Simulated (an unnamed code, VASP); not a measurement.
# One calculation of AlNi3, two programs

```
Al Ni
1.0
     0.27085    2.86358    2.86358
     2.86358    0.27085    2.86358
     2.86358    2.86358    0.27085
Al Ni
1 3
Cartesian
  2.9990 2.9990 2.9990
  1.4995 1.4995 1.4995
  0.0000 0.0000 0.0000
  4.4985 4.4985 4.4985
```

Alike in both runs: task single point; functional PBEsol; k mesh 14 × 14 × 14; occupations gaussian, width 0.15 eV; no spin polarisation.

|  | VASP | unnamed code |
| --- | --- | --- |
| version | VASP 6.6.1 | unnamed code |
| potentials or method | VASP PAW PBE potentials, release 64 (Al, Ni) | scalar-relativistic, plane waves, PAW |
| plane-wave cutoff (eV) | 520 | 520 |
| valence electrons in the cell | 33 | 57 |

|  | VASP | unnamed code | unnamed code less VASP |
| --- | --- | --- | --- |
| gap on the k mesh at the Fermi level (eV) | none | none | - |
| pressure (GPa) | 25.3 | 25.3 | -0.01 |
| traceless stress, the component that is largest in VASP (GPa) | -14.31 | -14.41 | -0.096 |
| rms of the force components (eV/Å) | 0.065 | 0.072 | +0.0070 |

VASP's potentials were made for PBE, not for PBEsol, and the unnamed code warns of the same on its side. Atom by atom the forces differ by 0.007 eV/Å (rms over components). A gap of «none» marks a metal or a gap that the smearing closes. VASP's potentials hold 33 valence electrons a cell and the unnamed code's 57, so a difference there can come from the potentials and not from the codes.

How long it took:

|  | VASP | unnamed code |
| --- | --- | --- |
| wall time | not given | 8.8 s |
| run on | 1 core | 4 threads |
| processor | Intel Xeon 6975P-C (Granite Rapids) | AMD EPYC 7R43 (Zen 3) |
| launch command | `mpirun -np 1 vasp_std > vasp.out` | `dft run input.yaml --threads 4 --pin off --max-ram 8192MiB --backend cpu --events-out ev --progress --plain --runs-dir out` |

Each time is that of a single run on a shared host, so it is rough. A time includes anything else that the run computed. The unnamed code was a development build. These times show the scale of the cost.
